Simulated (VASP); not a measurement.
# Cu (I4/mmm) in VASP: single point with LDA

Aim: the single point of Cu with LDA.

All numbers are computed with VASP 6.6.1; they aren't measurements. Logs are shortened: lines on timing, memory, paths and dates and some standing lists are left out, and cuts for length are marked.

**1. The cell of the first run**

Symmetry: I4/mmm, No. 139, tetragonal system. Conventional cell: a = 2.795 Å, b = 2.795 Å, c = 2.933 Å, α = 90.00°, β = 90.00°, γ = 90.00°. Cu (site symmetry 4/mmm) has 14 Cu at 2.46 to 2.93 Å within 3.2 Å.

**2. Single point, LDA**

The input, INCAR:

```
  PREC = Accurate
  ENCUT = 820
  EDIFF = 1E-6
  ISMEAR = 0
  SIGMA = 0.15
  LREAL = F
  LASPH = T
  NELM = 120
  ALGO = Normal
  ISIF = 2
  LWAVE = F
  LCHARG = F
  GGA = CA
  NBANDS = 16
  GGA_COMPAT = F
```

The input, KPOINTS:

```
Automatic mesh
0
Gamma
  26 26 26
```

The input, POSCAR:

```
Cu
1.0
   -1.3976761718      1.3976761718      1.4663554711
    1.3976761718     -1.3976761718      1.4663554711
    1.3976761718      1.3976761718     -1.4663554711
Cu
1
Direct
    0.0000000000      0.0000000000      0.0000000000
```

Potentials or basis: VASP PAW LDA potentials, release 64 (Cu_sv_GW).

The run is started by

```
> cat potpaw_LDA.64/Cu_sv_GW/POTCAR > POTCAR
> mpirun -np 1 vasp_std > vasp.out
```

OUTCAR:

```text
PREC = Accurate
   ENCUT = 820
   EDIFF = 1E-6
   ISMEAR = 0
   LREAL = F
   LASPH = T
   NELM = 120
   ISIF = 2
   GGA = CA

 ion  position               nearest neighbor table
   1  0.000  0.000  0.000-

  LATTYP: Found a body centered tetragonal cell.
 ALAT       =     2.7953523436
 C/A-ratio  =     1.0491382057

  Lattice vectors:

 A1 = (  -1.3976761718,   1.3976761718,   1.4663554711)
 A2 = (   1.3976761718,  -1.3976761718,   1.4663554711)
 A3 = (   1.3976761718,   1.3976761718,  -1.4663554711)

Analysis of symmetry for initial positions (statically):
=====================================================================
 Subroutine PRICEL returns:
 Original cell was already a primitive cell.

 Routine SETGRP: Setting up the symmetry group for a
 body centered tetragonal supercell.

 Subroutine GETGRP returns: Found 16 space group operations
 (whereof 16 operations were pure point group operations)
 out of a pool of 16 trial point group operations.

The static configuration has the point symmetry D_4h.

Analysis of symmetry for dynamics (positions and initial velocities):
=====================================================================
 Subroutine PRICEL returns:
 Original cell was already a primitive cell.

 Routine SETGRP: Setting up the symmetry group for a
 body centered tetragonal supercell.

 Subroutine GETGRP returns: Found 16 space group operations
 (whereof 16 operations were pure point group operations)
 out of a pool of 16 trial point group operations.

The dynamic configuration has the point symmetry D_4h.

 Subroutine INISYM returns: Found 16 space group operations
 (whereof 16 operations are pure point group operations),
 and found     1 'primitive' translations

----------------------------------------------------------------------------------------

                                     Primitive cell

  volume of cell :      11.4581

  direct lattice vectors                    reciprocal lattice vectors
    -1.397676172  1.397676172  1.466355471     0.000000000  0.357736656  0.340981440
     1.397676172 -1.397676172  1.466355471     0.357736656  0.000000000  0.340981440
     1.397676172  1.397676172 -1.466355471     0.357736656  0.357736656  0.000000000

  length of vectors
     2.461137081  2.461137081  2.461137081     0.494210337  0.494210337  0.505916031

  position of ions in fractional coordinates (direct lattice)
     0.000000000  0.000000000  0.000000000

  ion indices of the primitive-cell ions
   primitive index   ion index
                 1           1

----------------------------------------------------------------------------------------

 KPOINTS: Automatic mesh

Automatic generation of k-mesh.
 Grid dimensions read from file:
 generate k-points for:   26   26   26

 Generating k-lattice:

  Cartesian coordinates                     Fractional coordinates (reciprocal lattice)
     0.000000000  0.013759102  0.013114671     0.038461538  0.000000000  0.000000000
     0.013759102  0.000000000  0.013114671     0.000000000  0.038461538  0.000000000
     0.013759102  0.013759102  0.000000000     0.000000000  0.000000000  0.038461538

  Length of vectors
     0.019008090  0.019008090  0.019458309

  Shift w.r.t. Gamma in fractional coordinates (k-lattice)
     0.000000000  0.000000000  0.000000000

 Subroutine IBZKPT returns following result:
 ===========================================

 Found   1330 irreducible k-points:

 Following reciprocal coordinates:
            Coordinates               Weight
  0.000000  0.000000  0.000000      1.000000
  0.038462  0.000000 -0.000000      8.000000
  0.076923  0.000000 -0.000000      8.000000
  0.115385  0.000000 -0.000000      8.000000
  0.153846  0.000000 -0.000000      8.000000
  0.192308  0.000000 -0.000000      8.000000
[... 16 lines left out ...]
  0.346154  0.038462 -0.000000     16.000000
  0.384615  0.038462 -0.000000     16.000000
 [... further k-points ...]
   k-points           NKPTS =   1330   k-points in BZ     NKDIM =   1330   number of bands    NBANDS=     16
   number of dos      NEDOS =    301   number of ions     NIONS =      1
   total plane-waves  NPLWV =  13824
   dimension x,y,z NGX =    24 NGY =   24 NGZ =   24
   dimension x,y,z NGXF=    48 NGYF=   48 NGZF=   48
   ions per type =               1
   NGX,Y,Z   is equivalent  to a cutoff of  16.21, 16.21, 16.21 a.u.
   NGXF,Y,Z  is equivalent  to a cutoff of  32.42, 32.42, 32.42 a.u.
 SYSTEM =  unknown system
   PREC   = accura    normal or accurate (medium, high low for compatibility)
   ISTART =      0    job   : 0-new  1-cont  2-samecut
   ICHARG =      2    charge: 1-file 2-atom 10-const
   ISPIN  =      1    spin polarized calculation?
   LNONCOLLINEAR =      F non collinear calculations
   LSORBIT =      F    spin-orbit coupling
   LASPH  =      T    aspherical Exc in radial PAW
   ENCUT  =  820.0 eV  60.27 Ry    7.76 a.u.   5.75  5.75  5.75*2*pi/ulx,y,z
   NELM   =    120;   NELMIN=  2; NELMDL= -5     # of ELM steps
   EDIFF  = 0.1E-05   stopping-criterion for ELM
   LREAL  =      F    real-space projection
   EDIFFG = 0.1E-04   stopping-criterion for IOM
   NSW    =      0    number of steps for IOM
   IBRION =     -1    ionic relax: 0-MD 1-quasi-New 2-CG
   NFREE  =      0    steps in history (QN), initial steepest desc. (CG)
   ISIF   =      2    stress and relaxation
   ISYM   =      2    0-nonsym 1-usesym 2-fastsym
   POTIM  = 0.5000    time-step for ionic-motion
   TEBEG  =    0.0;   TEEND  =   0.0 temperature during run
   PSTRESS=    0.0 pullay stress
   NELECT =      19.0000    total number of electrons
   NUPDOWN=      -1.0000    fix difference up-down
   EMIN   =  10.00;   EMAX   =-10.00  energy-range for DOS
   EFERMI =   0.00;   METHOD = LEGACY
   ISMEAR =     0;   SIGMA  =   0.15  broadening in eV -4-tet -1-fermi 0-gaus
   EFERMI_NEDOS =   21; number of points for ismear=-14 and -15
   IALGO  =     38    algorithm
   IMIX   =      4    mixing-type and parameters
     AMIX     =   0.40;   BMIX     =  1.00
     AMIX_MAG =   1.60;   BMIX_MAG =  1.00
  volume/ion in A,a.u.               =      11.46        77.32
  Fermi-wavevector in a.u.,A,eV,Ry     =   1.937709  3.661739 51.086019  3.754716
  Thomas-Fermi vector in A             =   2.968234
   LORBIT       =      0    0 simple, 1 ext, 2 COOP (PROOUT), +10 PAW based schemes
   GGA     = CA    functional components
   LHFCALC =     F    Hartree Fock is set to
   AEXX    =    0.0000 exact exchange contribution
   IVDW    =     0    specifies the selected vdW correction
   LEPSILON=     F    determine dielectric tensor
   LRPA    =     F    only Hartree local field effects (RPA)
 non-spin polarized calculation
 Gauss-broadening in eV      SIGMA  =   0.15
  energy-cutoff  :      820.00
  volume of cell :       11.46
 maximum number of plane-waves:       635
   NGX = 11   NGY = 11   NGZ = 11

 number of electron      19.0000000 magnetization

 Free energy of the ion-electron system (eV)
  ---------------------------------------------------
  ext. energy  EPLUGINS =         0.00000000
  ---------------------------------------------------
  free energy    TOTEN  =        -4.81114719 eV

  energy without entropy =       -4.80715776  energy(sigma->0) =       -4.80915247

 E-fermi :   7.5781     XC(G=0): -14.0202

 val. band max:        7.5731383552   @ k =  -0.4231   0.4615   0.0769
 cond. band min:       7.5839876872   @ k =   0.2692   0.1538   0.0769
 fundamental gap:      0.0108493320
 Fermi energy:         7.5781360336

 k-point     1 :       0.0000    0.0000    0.0000
  band No.  band energies     occupation
      1    -104.0062      2.00000
      2     -61.8952      2.00000
      3     -61.8952      2.00000
      4     -61.8926      2.00000
      5      -2.0617      2.00000
      6       4.2870      2.00000
[... 8 lines left out ...]
     15      36.5558      0.00000
     16      37.0697      0.00000

 k-point     2 :       0.0385    0.0000   -0.0000
  band No.  band energies     occupation
      1    -104.0061      2.00000
      2     -61.8966      2.00000
      3     -61.8959      2.00000
      4     -61.8936      2.00000
      5      -2.0041      2.00000
      6       4.2872      2.00000
[... 8 lines left out ...]
     15      35.9807      0.00000
     16      36.0505      0.00000

 k-point     3 :       0.0769    0.0000   -0.0000
  band No.  band energies     occupation
      1    -104.0052      2.00000
      2     -61.9018      2.00000
      3     -61.8977      2.00000
      4     -61.8938      2.00000
      5      -1.8322      2.00000
      6       4.2867      2.00000
[... 8 lines left out ...]
     15      34.7991      0.00000
     16      35.2380      0.00000

 k-point     4 :       0.1154    0.0000   -0.0000
  band No.  band energies     occupation
      1    -104.0039      2.00000
      2     -61.9106      2.00000
      3     -61.9006      2.00000
      4     -61.8937      2.00000
      5      -1.5490      2.00000
      6       4.2682      2.00000
[... 8 lines left out ...]
     15      34.2170      0.00000
     16      34.8945      0.00000

 k-point     5 :       0.1538    0.0000   -0.0000
  band No.  band energies     occupation
      1    -104.0022      2.00000
      2     -61.9222      2.00000
      3     -61.9047      2.00000
      4     -61.8936      2.00000
      5      -1.1604      2.00000
      6       4.2137      2.00000
[... 8 lines left out ...]
     15      33.8451      0.00000
     16      35.0985      0.00000

 k-point     6 :       0.1923    0.0000   -0.0000
  band No.  band energies     occupation
      1    -104.0002      2.00000
      2     -61.9359      2.00000
      3     -61.9095      2.00000
      4     -61.8934      2.00000
      5      -0.6761      2.00000
      6       4.1420      2.00000
[... 8 lines left out ...]
     15      33.4923      0.00000
     16      35.5986      0.00000
[... 267 lines left out ...]
 k-point    21 :       0.2692    0.0385    0.0000
  band No.  band energies     occupation
      1    -103.9945      2.00000
      2     -61.9745      2.00000
      3     -61.9225      2.00000
      4     -61.8934      2.00000
      5       0.8310      2.00000
      6       3.9378      2.00000
[... 8 lines left out ...]
     15      33.5765      0.00000
     16      37.7255      0.00000

 k-point    22 :       0.3077    0.0385    0.0000
  band No.  band energies     occupation
      1    -103.9924      2.00000
      2     -61.9889      2.00000
      3     -61.9277      2.00000
      4     -61.8932      2.00000
      5       1.4076      2.00000
      6       3.8607      2.00000
[... 8 lines left out ...]
     15      33.3830      0.00000
     16      38.7835      0.00000

 k-point    23 :       0.3462    0.0385   -0.0000
  band No.  band energies     occupation
      1    -103.9905      2.00000
      2     -62.0015      2.00000
      3     -61.9322      2.00000
      4     -61.8930      2.00000
      5       1.8573      2.00000
      6       3.7929      2.00000
[... 8 lines left out ...]
     15      33.2526      0.00000
     16      39.9508      0.00000

 k-point    24 :       0.3846    0.0385   -0.0000
  band No.  band energies     occupation
      1    -103.9889      2.00000
      2     -62.0116      2.00000
      3     -61.9358      2.00000
      4     -61.8929      2.00000
      5       2.1340      2.00000
      6       3.7384      2.00000
[... 8 lines left out ...]
     15      33.1679      0.00000
     16      40.7881      0.00000

 [... further k-points ...]
[... 5 lines left out ...]
  --------------------------------------------------------------------------------------
  -------------------------------------------------------------------------------------
  Total       -0.6226200     -0.6226200     -0.5628662      0.0000000     -0.0000000      0.0000000
  in kB      -87.0605284    -87.0605284    -78.7051854      0.0000000     -0.0000000      0.0000000
  external PRESSURE =     -84.2754141 kB  Pullay stress =       0.0000000 kB

 VOLUME and BASIS-vectors are now :
 -----------------------------------------------------------------------------
  energy-cutoff  :      820.00
  volume of cell :       11.46
      direct lattice vectors                 reciprocal lattice vectors
    -1.397676172  1.397676172  1.466355471     0.000000000  0.357736656  0.340981440
     1.397676172 -1.397676172  1.466355471     0.357736656  0.000000000  0.340981440
     1.397676172  1.397676172 -1.466355471     0.357736656  0.357736656  0.000000000

 POSITION                                       TOTAL-FORCE (eV/Angst)
 -----------------------------------------------------------------------------------
      0.00000      0.00000      0.00000         0.000000      0.000000     -0.000000
 -----------------------------------------------------------------------------------
    total drift:                               -0.000000      0.000000      0.000000

  FREE ENERGIE OF THE ION-ELECTRON SYSTEM (eV)
  ---------------------------------------------------
  free  energy   TOTEN  =        -4.8111471865 eV

  energy  without entropy=       -4.8071577559  energy(sigma->0) =       -4.80915247
```

It took 4.5 min on 1 thread of Intel Xeon Platinum 8259CL at 2.50GHz (Skylake/Cascade Lake), shared host; peak memory 0.64 GiB.

Results:

```yaml
Free_energy: -4.8111 eV
Pressure: -8.4 GPa
Band_gap_on_the_k_mesh: zero (an odd number of electrons rules out a gap without spin polarisation)
```

Caveat: the cell stands under tension.
